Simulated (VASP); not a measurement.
# LiBe16 (a cell with a defect) in VASP: single point with r2SCAN+D3(BJ)

Aim: the single point of LiBe16 (a cell with a defect) with r2SCAN+D3(BJ).

Program: VASP 6.6.1. These are calculated values, not measurements. Logs are shortened: lines on timing, memory, paths and dates and some standing lists are left out, and cuts for length are marked.

### 1 The cell of the first run

The cell holds a defect, 17 atoms: a = 4.580 Å, b = 3.966 Å, c = 7.177 Å, α = 90.00°, β = 90.00°, γ = 90.00°.

### 2 Single point, r2SCAN+D3(BJ)

POSCAR

```
LiBe16
1.0
   -2.2900000000     -3.9663960000      0.0000000000
    3.4350000000     -1.9831980000      0.0000000000
    0.0000000000      0.0000000000      7.1768600000
Be Li
16 1
Direct
    0.7553865303      0.4339092152     -0.0035188091
    0.5067681773      0.2980250730      0.2428691656
    0.7558194374      0.4339232930      0.4891853819
    0.4771979295      0.4913281685      0.7425846401
    0.5133462673     -0.0617959383     -0.0038494551
    0.2605118479      0.8062830078      0.2427388858
    0.5134026177     -0.0613726362      0.4895765000
    0.2831536330      0.8872899038      0.7428973116
    0.2429593131      0.4855446367     -0.0023791742
    0.0108627114      0.2988275427      0.2428833780
    0.2433945814      0.4854380178      0.4877732044
    0.0750275686      0.2888425421      0.7426433008
    0.0092434702     -0.0185343386     -0.0033553671
    0.7672308276      0.7911987177      0.2426883066
    0.0093372533     -0.0187163581      0.4889209208
    0.6922728921      1.1081306908      0.7429540217
   -0.1229428275      0.6990285080      0.7427471067
```

INCAR.step1

```
PREC = Accurate
ENCUT = 520
ISMEAR = 0
SIGMA = 0.05
LREAL = Auto
LASPH = T
NELM = 80
NBANDS = 32
GGA = PE
ALGO = Normal
EDIFF = 1E-4
LWAVE = T
LCHARG = F
```

INCAR.step2

```
PREC = Accurate
ENCUT = 520
EDIFF = 1E-7
ISMEAR = 0
SIGMA = 0.05
LREAL = Auto
LASPH = T
NELM = 80
ALGO = Normal
ISIF = 2
LWAVE = F
LCHARG = T
METAGGA = R2SCAN
LMIXTAU = T
IVDW = 12
LELF = T
LVHAR = T
NBANDS = 32
VDW_S6 = 1.0
VDW_S8 = 0.78981345
VDW_A1 = 0.49484001
VDW_A2 = 5.73083694
ISTART = 1
```

KPOINTS

```
Automatic mesh
0
Gamma
  5 6 4
```

Potentials or basis: VASP PAW PBE potentials, release 64 (Be, Li_sv).

Launch:

```console
> cat potpaw_PBE.64/Be/POTCAR potpaw_PBE.64/Li_sv/POTCAR > POTCAR
> cp INCAR.step1 INCAR
> mpirun -np 1 vasp_std > vasp.out
> cp INCAR.step2 INCAR
> mpirun -np 1 vasp_std > vasp.out
```

OUTCAR:

```text
PREC = Accurate
   ENCUT = 520
   EDIFF = 1E-7
   ISMEAR = 0
   LREAL = Auto
   LASPH = T
   NELM = 80
   ISIF = 2
   METAGGA = R2SCAN
   IVDW = 12
   ISTART = 1
 IVDW          = 12

 ion  position               nearest neighbor table
   1  0.755  0.434  0.996-  13 2.14   2 2.17  17 2.18  10 2.19   4 2.24   9 2.24  16 2.25   5 2.26
                            14 2.27   5 2.29   9 2.36
   2  0.507  0.298  0.243-   1 2.17   3 2.17   6 2.25  11 2.26   9 2.26  10 2.27   7 2.27   5 2.27
                            14 2.29  10 2.31   6 2.31  14 2.34
   3  0.756  0.434  0.489-  15 2.14   2 2.17  17 2.17  10 2.19   4 2.23  11 2.24  16 2.25   7 2.26
                            14 2.27   7 2.29  11 2.36
   4  0.477  0.491  0.743-   8 1.80  16 1.81  17 2.01  12 2.01  11 2.12   9 2.12   3 2.23   1 2.24

   5  0.513  0.938  0.996-  16 2.10   8 2.11   6 2.18   9 2.18  14 2.20   1 2.26   2 2.27  13 2.28
                             1 2.29  13 2.32
   6  0.261  0.806  0.243-  11 2.17   9 2.17   5 2.18   7 2.18  13 2.22  15 2.22   2 2.25  14 2.26
                            10 2.26   2 2.31  10 2.31  14 2.32
   7  0.513  0.939  0.490-  16 2.10   8 2.11   6 2.18  11 2.18  14 2.20   3 2.26   2 2.27  15 2.28
                             3 2.29  15 2.31
   8  0.283  0.887  0.743-   4 1.80  12 1.86  17 2.00  16 2.07   5 2.11   7 2.11  13 2.24  15 2.24

   9  0.243  0.486  0.998-   4 2.12  12 2.13   6 2.17   5 2.18  10 2.19  13 2.24   1 2.24   2 2.26
                            13 2.27   1 2.36
  10  0.011  0.299  0.243-  15 2.17  13 2.17  11 2.18   3 2.19   9 2.19   1 2.19  14 2.25   6 2.26
                             2 2.27  14 2.30   2 2.31   6 2.31
  11  0.243  0.485  0.488-   4 2.12  12 2.13   6 2.17   7 2.18  10 2.18  15 2.24   3 2.24   2 2.26
                            15 2.27   3 2.36
  12  0.075  0.289  0.743-   8 1.86  17 1.86  16 1.89   4 2.01  11 2.13   9 2.13  15 2.21  13 2.21

  13  0.009  0.981  0.997-   1 2.14  10 2.17  12 2.21  14 2.22   6 2.22  17 2.22   9 2.24   8 2.24
                             9 2.27   5 2.28   5 2.32  16 2.38
  14  0.767  0.791  0.243-   5 2.20   7 2.20  13 2.22  15 2.22  10 2.25   6 2.26   1 2.27   3 2.27
                             2 2.29  10 2.30   6 2.32   2 2.34
  15  0.009  0.981  0.489-   3 2.14  10 2.17  12 2.21  14 2.22   6 2.22  17 2.22  11 2.24   8 2.24
                            11 2.27   7 2.28   7 2.31  16 2.38
  16  0.692  0.108  0.743-   4 1.81  17 1.83  12 1.89   8 2.07   5 2.10   7 2.10   1 2.25   3 2.25
                            13 2.38  15 2.38  17 2.49
  17  0.877  0.699  0.743-  16 1.83  12 1.86   8 2.00   4 2.01   3 2.17   1 2.18  15 2.22  13 2.22
                            16 2.49

  LATTYP: Found a simple orthorhombic cell.
 ALAT       =     3.9663962620
 B/A-ratio  =     1.1547004875
 C/A-ratio  =     1.8094157835

  Lattice vectors:

 A1 = (  -3.4350000000,   1.9831980000,   0.0000000000)
 A2 = (  -2.2900000000,  -3.9663960000,   0.0000000000)
 A3 = (   0.0000000000,   0.0000000000,   7.1768600000)

Analysis of symmetry for initial positions (statically):
=====================================================================
 Subroutine PRICEL returns:
 Original cell was already a primitive cell.

 Routine SETGRP: Setting up the symmetry group for a
 simple orthorhombic supercell.

 Subroutine GETGRP returns: Found  1 space group operations
 (whereof  1 operations were pure point group operations)
 out of a pool of  8 trial point group operations.

The static configuration has the point symmetry C_1 .

Analysis of symmetry for dynamics (positions and initial velocities):
=====================================================================
 Subroutine PRICEL returns:
 Original cell was already a primitive cell.

 Routine SETGRP: Setting up the symmetry group for a
 simple orthorhombic supercell.

 Subroutine GETGRP returns: Found  1 space group operations
 (whereof  1 operations were pure point group operations)
 out of a pool of  8 trial point group operations.

The dynamic configuration has the point symmetry C_1 .

 Subroutine INISYM returns: Found  1 space group operations
 (whereof  1 operations are pure point group operations),
 and found     1 'primitive' translations

----------------------------------------------------------------------------------------

                                     Primitive cell

  volume of cell :     130.3755

  direct lattice vectors                    reciprocal lattice vectors
    -2.290000000 -3.966396000  0.000000000    -0.109170306 -0.189088533  0.000000000
     3.435000000 -1.983198000  0.000000000     0.218340611 -0.126059022  0.000000000
     0.000000000  0.000000000  7.176860000     0.000000000  0.000000000  0.139336702

  length of vectors
     4.579999697  3.966396262  7.176860000     0.218340626  0.252118027  0.139336702

  position of ions in fractional coordinates (direct lattice)
     0.755386530  0.433909215  0.996481191
     0.506768177  0.298025073  0.242869166
     0.755819437  0.433923293  0.489185382
     0.477197930  0.491328168  0.742584640
     0.513346267  0.938204062  0.996150545
     0.260511848  0.806283008  0.242738886
[... 9 lines left out ...]
     0.692272892  0.108130691  0.742954022
     0.877057173  0.699028508  0.742747107

  ion indices of the primitive-cell ions
   primitive index   ion index
                 1           1
                 2           2
                 3           3
                 4           4
                 5           5
                 6           6
[... 9 lines left out ...]
                16          16
                17          17

----------------------------------------------------------------------------------------

 KPOINTS: Automatic mesh

Automatic generation of k-mesh.
 Grid dimensions read from file:
 generate k-points for:    5    6    4

 Generating k-lattice:

  Cartesian coordinates                     Fractional coordinates (reciprocal lattice)
    -0.021834061 -0.037817707  0.000000000     0.200000000  0.000000000  0.000000000
     0.036390102 -0.021009837  0.000000000    -0.000000000  0.166666667  0.000000000
     0.000000000  0.000000000  0.034834175     0.000000000  0.000000000  0.250000000

  Length of vectors
     0.043668125  0.042019671  0.034834175

  Shift w.r.t. Gamma in fractional coordinates (k-lattice)
     0.000000000  0.000000000  0.000000000

 Subroutine IBZKPT returns following result:
 ===========================================

 Found     62 irreducible k-points:

 Following reciprocal coordinates:
            Coordinates               Weight
  0.000000  0.000000  0.000000      1.000000
  0.200000  0.000000  0.000000      2.000000
  0.400000  0.000000  0.000000      2.000000
  0.000000  0.166667  0.000000      2.000000
  0.200000  0.166667  0.000000      2.000000
 -0.200000  0.166667  0.000000      2.000000
[... 16 lines left out ...]
  0.000000  0.166667 -0.250000      2.000000
  0.200000  0.166667  0.250000      2.000000
 [... further k-points ...]
   k-points           NKPTS =     62   k-points in BZ     NKDIM =     62   number of bands    NBANDS=     32
   number of dos      NEDOS =    301   number of ions     NIONS =     17
   total plane-waves  NPLWV =  58320
   dimension x,y,z NGX =    36 NGY =   30 NGZ =   54
   dimension x,y,z NGXF=    72 NGYF=   60 NGZF=  108
   ions per type =              16   1
   NGX,Y,Z   is equivalent  to a cutoff of  13.07, 12.57, 12.51 a.u.
   NGXF,Y,Z  is equivalent  to a cutoff of  26.13, 25.15, 25.02 a.u.
 SYSTEM =  unknown system
   PREC   = accura    normal or accurate (medium, high low for compatibility)
   ISTART =      1    job   : 0-new  1-cont  2-samecut
   ICHARG =      0    charge: 1-file 2-atom 10-const
   ISPIN  =      1    spin polarized calculation?
   LNONCOLLINEAR =      F non collinear calculations
   LSORBIT =      F    spin-orbit coupling
   LASPH  =      T    aspherical Exc in radial PAW
   ENCUT  =  520.0 eV  38.22 Ry    6.18 a.u.   8.52  7.37 13.34*2*pi/ulx,y,z
   NELM   =     80;   NELMIN=  2; NELMDL=  0     # of ELM steps
   EDIFF  = 0.1E-06   stopping-criterion for ELM
   LREAL  =      T    real-space projection
   EDIFFG = 0.1E-05   stopping-criterion for IOM
   NSW    =      0    number of steps for IOM
   IBRION =     -1    ionic relax: 0-MD 1-quasi-New 2-CG
   NFREE  =      0    steps in history (QN), initial steepest desc. (CG)
   ISIF   =      2    stress and relaxation
   ISYM   =      2    0-nonsym 1-usesym 2-fastsym
   POTIM  = 0.5000    time-step for ionic-motion
   TEBEG  =    0.0;   TEEND  =   0.0 temperature during run
   PSTRESS=    0.0 pullay stress
   NELECT =      35.0000    total number of electrons
   NUPDOWN=      -1.0000    fix difference up-down
   EMIN   =  10.00;   EMAX   =-10.00  energy-range for DOS
   EFERMI =   0.00;   METHOD = LEGACY
   ISMEAR =     0;   SIGMA  =   0.05  broadening in eV -4-tet -1-fermi 0-gaus
   EFERMI_NEDOS =   21; number of points for ismear=-14 and -15
   IALGO  =     38    algorithm
   IMIX   =      4    mixing-type and parameters
     AMIX     =   0.40;   BMIX     =  1.00
     AMIX_MAG =   1.60;   BMIX_MAG =  1.00
  volume/ion in A,a.u.               =       7.67        51.75
  Fermi-wavevector in a.u.,A,eV,Ry     =   1.056085  1.995711 15.174786  1.115315
  Thomas-Fermi vector in A             =   2.191307
   LORBIT       =      0    0 simple, 1 ext, 2 COOP (PROOUT), +10 PAW based schemes
   METAGGA = R2SCAN    functional components
   LHFCALC =     F    Hartree Fock is set to
   AEXX    =    0.0000 exact exchange contribution
   IVDW    =    12    specifies the selected vdW correction
   LEPSILON=     F    determine dielectric tensor
   LRPA    =     F    only Hartree local field effects (RPA)
 non-spin polarized calculation
 Gauss-broadening in eV      SIGMA  =   0.05
  energy-cutoff  :      520.00
  volume of cell :      130.38
 maximum number of plane-waves:      3532
 NGX is ok and might be reduce to    36

 number of electron      34.9999997 magnetization

 Free energy of the ion-electron system (eV)
  ---------------------------------------------------
  ext. energy  EPLUGINS =         0.00000000
  ---------------------------------------------------
  free energy    TOTEN  =       -66.96243644 eV

  energy without entropy =      -66.95874599  energy(sigma->0) =      -66.96059121

 E-fermi :   7.3049     XC(G=0): -11.3194

 val. band max:        7.3043941966   @ k =   0.0000   0.1667  -0.2500
 cond. band min:       7.3132030308   @ k =   0.0000   0.3333   0.5000
 fundamental gap:      0.0088088343
 Fermi energy:         7.3048730051

 k-point     1 :       0.0000    0.0000    0.0000
  band No.  band energies     occupation
      1     -40.6426      2.00000
      2      -4.8230      2.00000
      3      -2.7314      2.00000
      4      -2.4710      2.00000
      5       0.6509      2.00000
      6       0.7451      2.00000
[... 21 lines left out ...]
     28      11.3229      0.00000
     29      11.4270      0.00000

 k-point     2 :       0.2000    0.0000    0.0000
  band No.  band energies     occupation
      1     -40.6426      2.00000
      2      -4.6069      2.00000
      3      -2.4972      2.00000
      4      -2.2975      2.00000
      5      -1.1928      2.00000
      6       0.9302      2.00000
[... 696 lines left out ...]
 k-point    24 :       0.2000    0.1667    0.2500
  band No.  band energies     occupation
      1     -40.6426      2.00000
      2      -4.2680      2.00000
      3      -3.1533      2.00000
      4      -1.0775      2.00000
      5      -0.7861      2.00000
      6       0.1523      2.00000
[... 21 lines left out ...]
     28      12.4127      0.00000
     29      12.8645      0.00000

 [... further k-points ...]

 [bands above 29 left out]

------------------------ aborting loop because EDIFF is reached ----------------------------------------

 Edisp (eV)   -2.96402

 E8    (eV) :    -0.7802

  FORCE on cell =-STRESS in cart. coord.  units (eV):
  Direction    XX          YY          ZZ          XY          YZ          ZX
  --------------------------------------------------------------------------------------
  -------------------------------------------------------------------------------------
  Total      14.80838     5.93491    -1.03239     1.34496     0.00210     0.00988
  in kB     181.97937    72.93376   -12.68697    16.52810     0.02586     0.12145
  external pressure =       80.74 kB  Pullay stress =        0.00 kB

 VOLUME and BASIS-vectors are now :
 -----------------------------------------------------------------------------
  energy-cutoff  :      520.00
  volume of cell :      130.38
      direct lattice vectors                 reciprocal lattice vectors
    -2.290000000 -3.966396000  0.000000000    -0.109170306 -0.189088533  0.000000000
     3.435000000 -1.983198000  0.000000000     0.218340611 -0.126059022  0.000000000
     0.000000000  0.000000000  7.176860000     0.000000000  0.000000000  0.139336702

 POSITION                                       TOTAL-FORCE (eV/Angst)
 -----------------------------------------------------------------------------------
     -0.23936     -3.85669      7.15161        -0.009356      0.011506      0.007258
     -0.13678     -2.60109      1.74304        -0.002465      0.007387     -0.008414
     -0.24030     -3.85844      3.51081        -0.002906      0.019421     -0.019387
      0.59493     -2.86716      5.32943        -0.000577      0.031009      0.004029
      2.04717     -3.89678      7.14923         0.012310     -0.002016     -0.007374
      2.17301     -2.63231      1.74210        -0.004714     -0.002033      0.001444
[... 9 lines left out ...]
     -1.21388     -2.96027      5.33208         0.056844     -0.001656     -0.002885
      0.39270     -4.86507      5.33059        -0.008425      0.005012      0.053771
 -----------------------------------------------------------------------------------
    total drift:                               -0.007416      0.016878      0.052643

  FREE ENERGIE OF THE ION-ELECTRON SYSTEM (eV)
  ---------------------------------------------------
  free  energy   TOTEN  =       -69.9264542492 eV

  energy  without entropy=      -69.9227637994  energy(sigma->0) =      -69.92460902
```

Run time: 12 min. Hardware: 1 thread of Intel Xeon 6975P-C (Granite Rapids), shared host; peak memory 0.33 GiB.

Results:

```yaml
Free_energy: -69.9265 eV
Largest_force: 0.057 eV/Å
Band_gap_on_the_k_mesh: zero (an odd number of electrons rules out a gap without spin polarisation)
Dispersion_energy_per_atom: -0.174 eV
```

Forces on the atoms (eV/Å):
```
Be  -0.009  0.012  0.007
Be  -0.002  0.007 -0.008
Be  -0.003  0.019 -0.019
Be  -0.001  0.031  0.004
Be   0.012 -0.002 -0.007
Be  -0.005 -0.002  0.001
Be   0.005  0.004 -0.001
Be   0.006 -0.039 -0.005
Be  -0.015 -0.011 -0.004
Be   0.003 -0.006 -0.012
Be  -0.006 -0.003 -0.002
Be  -0.038 -0.004 -0.003
Be  -0.003 -0.007  0.010
Be   0.011  0.006  0.006
Be  -0.004 -0.008 -0.019
Be   0.057 -0.002 -0.003
Li  -0.008  0.005  0.054
```

Levels at points of the mesh, in eV from the Fermi level:
| k point | band 13 | band 14 | band 15 | band 16 | band 17 | band 18 | band 19 | band 20 | band 21 | band 22 |
| --- | --- | --- | --- | --- | --- | --- | --- | --- | --- | --- |
| (0.00, 0.00, 0.00) | -3.91 | -3.55 | -3.50 | -1.36 | 0.23 | 0.39 | 0.62 | 0.96 | 1.49 | 1.93 |
| (0.00, 0.50, 0.00) | -3.88 | -3.70 | -3.21 | -2.76 | -2.45 | -0.47 | 0.74 | 1.29 | 1.35 | 1.40 |
| (0.00, 0.00, 0.50) | -3.35 | -2.28 | -1.94 | -1.87 | -1.74 | -0.65 | 0.89 | 1.44 | 2.24 | 2.53 |
| (0.00, 0.50, 0.50) | -4.85 | -4.40 | -3.61 | -3.36 | -3.19 | 0.36 | 1.41 | 2.32 | 2.36 | 2.53 |

Caveat: the cutoff is under 1.25 times the usual one of these potentials, so pressure, stress and relaxed cells hold a basis-set (Pulay) error; the PAW data sets were made with another functional, which shifts forces and pressure a little.
